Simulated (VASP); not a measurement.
# CdC2 (Immm) in VASP: a series of runs

CdC2 is run at these levels: PBE; tasks: single point, relaxation of shape and atoms at fixed volume, relaxation of cell and atoms.

Program: VASP 6.6.1. These are calculated values, not measurements. Logs are shortened: lines on timing, memory, paths and dates and some standing lists are left out, and cuts for length are marked.

### 1 The cell of the first run

It takes space group Immm (No. 71, orthorhombic). Conventional cell: a = 3.455 Å, b = 4.641 Å, c = 5.158 Å, α = 90.00°, β = 90.00°, γ = 90.00°. Cd (site symmetry mmm) has 8 C at 2.42 to 2.65 Å within 3.2 Å. Within 1.7 Å of C (site symmetry m2m) lie 1 C at 1.26 Å.

### 2 Single point, PBE

INCAR

```
SYSTEM = CdC2
PREC = Accurate ; ENCUT = 520
EDIFF = 1E-7 ; ISMEAR = 0
SIGMA = 0.01 ; LREAL = .FALSE.
LASPH = .TRUE. ; NELM = 60
ALGO = Normal ; ISIF = 2
LWAVE = .FALSE. ; LCHARG = .TRUE.
GGA = PE ; LELF = .TRUE.
LVHAR = .TRUE. ; NBANDS = 17
```

KPOINTS

```
Automatic mesh
0
G
  10 10 10
  0 0 0
```

POSCAR

```
CdC2
1.0
   -1.7275803892      2.3206086808      2.5789339062
    1.7275803892     -2.3206086808      2.5789339062
    1.7275803892      2.3206086808     -2.5789339062
Cd C
1 2
Direct
    0.0000000000      0.0000000000      0.0000000000
    0.3642641509      0.5000000000      0.8642641509
    0.6357358491      0.5000000000      0.1357358491
```

Potentials or basis: VASP PAW PBE potentials, release 64 (Cd, C).

Run with:

```sh
$ cat potpaw_PBE.64/Cd/POTCAR potpaw_PBE.64/C/POTCAR > POTCAR
$ mpirun -np 1 vasp_std > vasp.out
```

OUTCAR:

```text
SYSTEM = CdC2
   PREC = Accurate
   ENCUT = 520
   EDIFF = 1E-7
   ISMEAR = 0
   LREAL = .FALSE.
   LASPH = .TRUE.
   NELM = 60
   ISIF = 2
   GGA = PE

 ion  position               nearest neighbor table
   1  0.000  0.000  0.000-   2 2.42   3 2.42   2 2.42   3 2.42   3 2.65   2 2.65   3 2.65   2 2.65

   2  0.364  0.500  0.864-   3 1.26   1 2.42   1 2.42   1 2.65   1 2.65
   3  0.636  0.500  0.136-   2 1.26   1 2.42   1 2.42   1 2.65   1 2.65

  LATTYP: Found a body centered orthorhombic cell.
 ALAT       =     3.4551607784
 B/A-ratio  =     1.3432710254
 C/A-ratio  =     1.4928011005

  Lattice vectors:

 A1 = (  -1.7275803892,   2.3206086808,   2.5789339062)
 A2 = (   1.7275803892,  -2.3206086808,   2.5789339062)
 A3 = (   1.7275803892,   2.3206086808,  -2.5789339062)

Analysis of symmetry for initial positions (statically):
=====================================================================
 Subroutine PRICEL returns:
 Original cell was already a primitive cell.

 Routine SETGRP: Setting up the symmetry group for a
 body centered orthorhombic supercell.

 Subroutine GETGRP returns: Found  8 space group operations
 (whereof  8 operations were pure point group operations)
 out of a pool of  8 trial point group operations.

The static configuration has the point symmetry D_2h.

Analysis of symmetry for dynamics (positions and initial velocities):
=====================================================================
 Subroutine PRICEL returns:
 Original cell was already a primitive cell.

 Routine SETGRP: Setting up the symmetry group for a
 body centered orthorhombic supercell.

 Subroutine GETGRP returns: Found  8 space group operations
 (whereof  8 operations were pure point group operations)
 out of a pool of  8 trial point group operations.

The dynamic configuration has the point symmetry D_2h.

 Subroutine INISYM returns: Found  8 space group operations
 (whereof  8 operations are pure point group operations),
 and found     1 'primitive' translations

----------------------------------------------------------------------------------------

                                     Primitive cell

  volume of cell :      41.3562

  direct lattice vectors                    reciprocal lattice vectors
    -1.727580389  2.320608681  2.578933906     0.000000000  0.215460713  0.193878563
     1.727580389 -2.320608681  2.578933906     0.289422132  0.000000000  0.193878563
     1.727580389  2.320608681 -2.578933906     0.289422132  0.215460713  0.000000000

  length of vectors
     3.875649461  3.875649461  3.875649461     0.289848609  0.348359108  0.360816421

[... 85 lines left out ...]
   NSW    =      0    number of steps for IOM
   IBRION =     -1    ionic relax: 0-MD 1-quasi-New 2-CG
   NFREE  =      0    steps in history (QN), initial steepest desc. (CG)
   ISIF   =      2    stress and relaxation
   ISYM   =      2    0-nonsym 1-usesym 2-fastsym
   POTIM  = 0.5000    time-step for ionic-motion
   TEBEG  =    0.0;   TEEND  =   0.0 temperature during run
   PSTRESS=    0.0 pullay stress
   NELECT =      20.0000    total number of electrons
   NUPDOWN=      -1.0000    fix difference up-down
   EMIN   =  10.00;   EMAX   =-10.00  energy-range for DOS
   EFERMI =   0.00;   METHOD = LEGACY
   ISMEAR =     0;   SIGMA  =   0.01  broadening in eV -4-tet -1-fermi 0-gaus
   EFERMI_NEDOS =   21; number of points for ismear=-14 and -15
   IALGO  =     38    algorithm
   IMIX   =      4    mixing-type and parameters
     AMIX     =   0.40;   BMIX     =  1.00
     AMIX_MAG =   1.60;   BMIX_MAG =  1.00
  volume/ion in A,a.u.               =      13.79        93.03
  Fermi-wavevector in a.u.,A,eV,Ry     =   1.285005  2.428307 22.466443  1.651237
  Thomas-Fermi vector in A             =   2.417165
   LORBIT       =      0    0 simple, 1 ext, 2 COOP (PROOUT), +10 PAW based schemes
   GGA     = PE    functional components
   LHFCALC =     F    Hartree Fock is set to
   AEXX    =    0.0000 exact exchange contribution
   IVDW    =     0    specifies the selected vdW correction
   LEPSILON=     F    determine dielectric tensor
   LRPA    =     F    only Hartree local field effects (RPA)
 non-spin polarized calculation
 Gauss-broadening in eV      SIGMA  =   0.01
  energy-cutoff  :      520.00
  volume of cell :       41.36
 maximum number of plane-waves:      1132
 NGX is ok and might be reduce to    30
   NGX = 15   NGY = 15   NGZ = 15

 number of electron      20.0000000 magnetization

 Free energy of the ion-electron system (eV)
  ---------------------------------------------------
  ext. energy  EPLUGINS =         0.00000000
  ---------------------------------------------------
  free energy    TOTEN  =       -15.71871666 eV

  energy without entropy =      -15.71871666  energy(sigma->0) =      -15.71871666

 E-fermi :   1.8081     XC(G=0): -10.5928

 val. band max:        1.7419671011   @ k =   0.3000   0.3000   0.2000
 cond. band min:       2.7311025761   @ k =  -0.4000   0.4000   0.1000
 fundamental gap:      0.9891354750
 Fermi energy:         1.8080576647

 k-point     1 :       0.0000    0.0000    0.0000
  band No.  band energies     occupation
      1     -12.1887      2.00000
      2      -5.9795      2.00000
      3      -5.8523      2.00000
      4      -5.6988      2.00000
      5      -5.5234      2.00000
      6      -5.4849      2.00000
[... 457 lines left out ...]
      4      -5.7808      2.00000
      5      -5.5232      2.00000
      6      -5.4865      2.00000
[... 9 lines left out ...]
     16      13.1085      0.00000
     17      13.5936      0.00000

 [... further k-points ...]

------------------------ aborting loop because EDIFF is reached ----------------------------------------

  FORCE on cell =-STRESS in cart. coord.  units (eV):
  Direction    XX          YY          ZZ          XY          YZ          ZX
  --------------------------------------------------------------------------------------
  -------------------------------------------------------------------------------------
  Total        0.6602469      0.7913815      0.6257617      0.0000000      0.0000000      0.0000000
  in kB       25.5785882     30.6588684     24.2425973      0.0000000      0.0000000      0.0000000
  external PRESSURE =      26.8266846 kB  Pullay stress =       0.0000000 kB

 VOLUME and BASIS-vectors are now :
 -----------------------------------------------------------------------------
  energy-cutoff  :      520.00
  volume of cell :       41.36
      direct lattice vectors                 reciprocal lattice vectors
    -1.727580389  2.320608681  2.578933906     0.000000000  0.215460713  0.193878563
     1.727580389 -2.320608681  2.578933906     0.289422132  0.000000000  0.193878563
     1.727580389  2.320608681 -2.578933906     0.289422132  0.215460713  0.000000000

 POSITION                                       TOTAL-FORCE (eV/Angst)
 -----------------------------------------------------------------------------------
      0.00000      0.00000      0.00000         0.000000     -0.000000      0.000000
      1.72758      1.69063      0.00000        -0.000000     -0.066935     -0.000000
      0.00000      0.62998      2.57893        -0.000000      0.066935     -0.000000
 -----------------------------------------------------------------------------------
    total drift:                                0.000000     -0.000000     -0.000000

  FREE ENERGIE OF THE ION-ELECTRON SYSTEM (eV)
  ---------------------------------------------------
  free  energy   TOTEN  =       -15.7187166603 eV

  energy  without entropy=      -15.7187166603  energy(sigma->0) =      -15.71871666
```

OSZICAR:

```text
N       E                     dE             d eps       ncg     rms          rms(c)
DAV:   1     0.110194228169E+03    0.11019E+03   -0.10749E+04  6030   0.113E+03
DAV:   2    -0.141733436713E+02   -0.12437E+03   -0.11786E+03  6916   0.272E+02
DAV:   3    -0.189663411713E+02   -0.47930E+01   -0.47664E+01  6598   0.555E+01
DAV:   4    -0.189951035842E+02   -0.28762E-01   -0.28751E-01  6811   0.456E+00
DAV:   5    -0.189953095319E+02   -0.20595E-03   -0.20594E-03  6680   0.368E-01    0.101E+01
DAV:   6    -0.158422478975E+02    0.31531E+01   -0.42055E+00  7306   0.346E+01    0.811E+00
DAV:   7    -0.157213391880E+02    0.12091E+00   -0.21863E+00  6037   0.999E+00    0.401E+00
DAV:   8    -0.157215402345E+02   -0.20105E-03   -0.10242E-01  6228   0.373E+00    0.869E-01
DAV:   9    -0.157184783504E+02    0.30619E-02   -0.15030E-02  6557   0.147E+00    0.148E-01
DAV:  10    -0.157186602493E+02   -0.18190E-03   -0.18334E-03  6334   0.389E-01    0.884E-02
DAV:  11    -0.157187524558E+02   -0.92207E-04   -0.34960E-04  6389   0.142E-01    0.345E-02
DAV:  12    -0.157187155860E+02    0.36870E-04   -0.14460E-04  6019   0.914E-02    0.833E-03
DAV:  13    -0.157187170078E+02   -0.14218E-05   -0.10087E-05  6185   0.285E-02    0.618E-03
DAV:  14    -0.157187166813E+02    0.32653E-06   -0.49095E-07  7045   0.990E-03    0.205E-03
DAV:  15    -0.157187166603E+02    0.21030E-07   -0.64472E-08  3423   0.177E-03
   1 F= -.15718717E+02 E0= -.15718717E+02  d E =-.241916E-23
```

stdout:

```text
POSCAR found type information on POSCAR CdC
 POSCAR found :  2 types and       3 ions
 scaLAPACK will be used
 LDA part: xc-table for (Slater+PW92), standard interpolation
 POSCAR, INCAR and KPOINTS ok, starting setup
 FFT: planning ... GRIDC
 FFT: planning ... GRID_SOFT
 FFT: planning ... GRID
 WAVECAR not read
 entering main loop
```

Run time: 92 s. Hardware: 1 thread of Intel Xeon 6975P-C (Granite Rapids), shared host; peak memory 0.25 GiB.

Results:

```
Free energy            : -15.7187 eV
Pressure               : 2.7 GPa
Largest force          : 0.067 eV/Å
Band gap on the k mesh : 0.99 eV (least direct gap 1.71 eV)
```

Forces on the atoms (eV/Å):
```
Cd   0.000  0.000  0.000
C    0.000 -0.067  0.000
C    0.000  0.067  0.000
```

Stress tensor (GPa, compression positive):
```
2.56 0.00 0.00
0.00 3.07 0.00
0.00 0.00 2.42
```

A k mesh can miss the band edges.

### 3 Single point, PBE (13.86 Å³/atom)

This run uses another cell than the first one, of 13.86 Å³/atom.

INCAR

```
SYSTEM = CdC2
  PREC = Accurate
  ENCUT = 520
  EDIFF = 1E-6
  ISMEAR = 0
  SIGMA = 0.01
  LREAL = .FALSE.
  LASPH = .TRUE.
  NELM = 100
  ALGO = Normal
  ISIF = 2
  LWAVE = .FALSE.
  LCHARG = .FALSE.
  GGA = PE
  NBANDS = 17
```

KPOINTS is that of step 2.

POSCAR

```
CdC2
1.0
   -1.7309696973      2.3224878208      2.5857346574
    1.7309696973     -2.3224878208      2.5857346574
    1.7309696973      2.3224878208     -2.5857346574
Cd C
1 2
Direct
    0.0000000000      0.0000000000      0.0000000000
    0.3643482566      0.5000000000      0.8643482566
    0.6356517434      0.5000000000      0.1356517434
```

Potentials or basis: VASP PAW PBE potentials, release 64 (Cd, C).

Run with:

```sh
$ cat potpaw_PBE.64/Cd/POTCAR potpaw_PBE.64/C/POTCAR > POTCAR
$ mpirun -np 1 vasp_std > vasp.out
```

Run time: 70 s. Hardware: 1 thread of Intel Xeon 6975P-C (Granite Rapids), shared host; peak memory 0.25 GiB.

It converged, with:

```yaml
Free_energy: -15.7220 eV
Pressure: 2.2 GPa
Largest_force: 0.067 eV/Å
Band_gap_on_the_k_mesh: 0.98 eV (least direct gap 1.70 eV)
```

Forces in eV/Å, atoms in the order of the input:
```
Cd   0.000  0.000  0.000
C    0.000 -0.067  0.000
C    0.000  0.067  0.000
```

Stress tensor (GPa, compression positive):
```
2.11 0.00 0.00
0.00 2.61 0.00
0.00 0.00 1.98
```

Levels at points of the mesh, in eV from the valence-band top:
```
           k point  band 7  band 8  band 9  band 10  band 11  band 12  band 13  band 14
(0.00, 0.00, 0.00)   -4.50   -3.71   -1.67    -1.04     3.86     6.14     6.80     9.45
(0.50, 0.00, 0.00)   -6.08   -2.06   -1.08    -0.63     3.31     4.43     6.28     8.88
(0.00, 0.50, 0.00)   -4.47   -3.12   -2.16    -0.92     1.77     5.87     6.11     7.42
(0.50, 0.50, 0.00)   -5.72   -2.94   -2.75    -1.01     1.02     4.44     8.43     9.79
(0.50, 0.50, 0.50)   -5.57   -4.50   -3.00    -2.00     5.06     6.90     7.06     8.32
```

A k mesh can miss the band edges.

(Part 1 of 2 ends here.)
